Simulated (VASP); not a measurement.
Set up this calculation in VASP 6.6.1, as the native input.

```yaml
Task: single point
Functional: HSE06
Potentials_or_basis: VASP PAW PBE potentials, release 64 (Sr_sv, Cl)
Cutoff: 520 eV
k_mesh: 6 × 6 × 1
Occupations: fermi-dirac, width 0.02 eV
Spin: no spin polarisation
Dipole_correction: yes
Grid_for_exact_exchange_PRECFOCK: Normal
Further_INCAR_settings: ALGO = Normal; EDIFF = 1e-07; NBANDS = 19
Share_of_exact_exchange: 0.25
Screening_parameter: 0.2079 1/Å
```

SrCl2, a slab with vacuum:

```
Sr Cl
1.0
     4.43758    0.00000    0.00000
    -2.21879    3.84306    0.00000
     0.00000    0.00000   30.64340
Sr Cl
1 2
Direct
  0.00000 0.00000 0.29370
  0.33333 0.66667 0.33885
  0.66667 0.33333 0.24856
```

One way to write it, as run:

POSCAR

```
SrCl2
1.0
    4.4375831740      0.0000000000      0.0000000000
   -2.2187915870      3.8430597601      0.0000000000
    0.0000000000      0.0000000000     30.6433977160
Sr Cl
1 2
Direct
    0.0000000000      0.0000000000      0.2937011125
    0.3333333333      0.6666666667      0.3388451229
    0.6666666667      0.3333333333      0.2485571021
```

INCAR.step1

```
SYSTEM = SrCl2
PREC = Accurate
ENCUT = 520
EDIFF = 1E-5
ISMEAR = -1
SIGMA = 0.02
LREAL = .FALSE.
LASPH = .TRUE.
NELM = 100
ALGO = Normal
ISIF = 2
LWAVE = .TRUE.
LCHARG = .FALSE.
LDIPOL = .TRUE.
IDIPOL = 3
DIPOL = 0.5 0.5 0.294
NBANDS = 19
GGA = PE
```

INCAR.step2

```
SYSTEM = SrCl2
PREC = Accurate
ENCUT = 520
EDIFF = 1E-7
ISMEAR = -1
SIGMA = 0.02
LREAL = .FALSE.
LASPH = .TRUE.
NELM = 100
ALGO = Normal
ISIF = 2
LWAVE = .FALSE.
LCHARG = .FALSE.
LDIPOL = .TRUE.
IDIPOL = 3
DIPOL = 0.5 0.5 0.294
GGA = PE
LHFCALC = .TRUE.
HFSCREEN = 0.2079
PRECFOCK = Normal
NBANDS = 19
ISTART = 1
```

KPOINTS

```
Automatic mesh
0
G
  6 6 1
  0 0 0
```

Potentials or basis: VASP PAW PBE potentials, release 64 (Sr_sv, Cl).

Command:

```bash
$ cat potpaw_PBE.64/Sr_sv/POTCAR potpaw_PBE.64/Cl/POTCAR > POTCAR
$ cp INCAR.step1 INCAR
$ mpirun -np 1 vasp_std > vasp.out
$ cp INCAR.step2 INCAR
$ mpirun -np 1 vasp_std > vasp.out
```

Results of the run:

```
Largest force          : 0.023 eV/Å
Band gap on the k mesh : 7.11 eV (least direct gap 7.20 eV)
```

Caveat: the PAW data sets were made with another functional, which shifts forces and pressure a little.

Run time: 60 min on 1 thread of Intel(R) Xeon(R) Platinum 8259CL CPU @ 2.50GHz (Skylake/Cascade Lake) (shared host), peak memory 0.9 GiB.
